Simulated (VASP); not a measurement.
Input of a VASP 6.6.1 run:

INCAR

```
PREC     = Accurate       # precision mode
ENCUT    = 520            # plane-wave cutoff, eV
EDIFF    = 1E-6           # SCF threshold, eV
ISMEAR   = 0              # smearing method
SIGMA    = 0.1            # smearing width, eV
LREAL    = False          # projectors in reciprocal space
LASPH    = True           # aspherical terms in the spheres
NELM     = 100            # most SCF steps
ALGO     = Normal         # electronic algorithm
ISIF     = 2              # what is computed and relaxed
LWAVE    = False          # write WAVECAR
LCHARG   = False          # write CHGCAR
GGA      = PS             # functional
NBANDS   = 35             # bands
```

File KPOINTS:

```
regular mesh
0
Gamma
  6 10 1
```

POSCAR

```
Te2Mo
1.0
    6.3196142996      0.0000000000      0.0054477952
    0.0000000000      3.3724284043      0.0000000000
   -0.0541958202      0.0000000000     36.1723071476
Te Mo
4 2
Direct
    0.0770064996      0.7500000000      0.4431819432
    0.9229935004      0.2500000000      0.5568180568
    0.5673943651      0.2500000000      0.4590847206
    0.4326056349      0.7500000000      0.5409152794
    0.8176399394      0.7500000000      0.5023481515
    0.1823600606      0.2500000000      0.4976518485
```

Potentials or basis: VASP PAW PBE potentials, release 64 (Te, Mo_sv).

Command:

```bash
$ cat potpaw_PBE.64/Te/POTCAR potpaw_PBE.64/Mo_sv/POTCAR > POTCAR
$ mpirun -np 1 vasp_std > vasp.out
```

(1) Estimate the band gap on the k mesh.

(2) Predict the largest force.

Results:

(1) zero (bands 26 and 27 overlap by 0.52 eV).

(2) 0.030 eV/Å.

Caveat: there is no dipole correction, which matters where the two faces differ; the PAW data sets were made with another functional, which shifts forces and pressure a little; spin-orbit coupling is left out, which moves the levels of the heavy elements.

Time and hardware: the PBEsol single point behind this (6 atoms in its input) took 11 min of wall time on one MPI rank of Intel Xeon 6975P-C (Granite Rapids). The host was shared, so the time is rough.
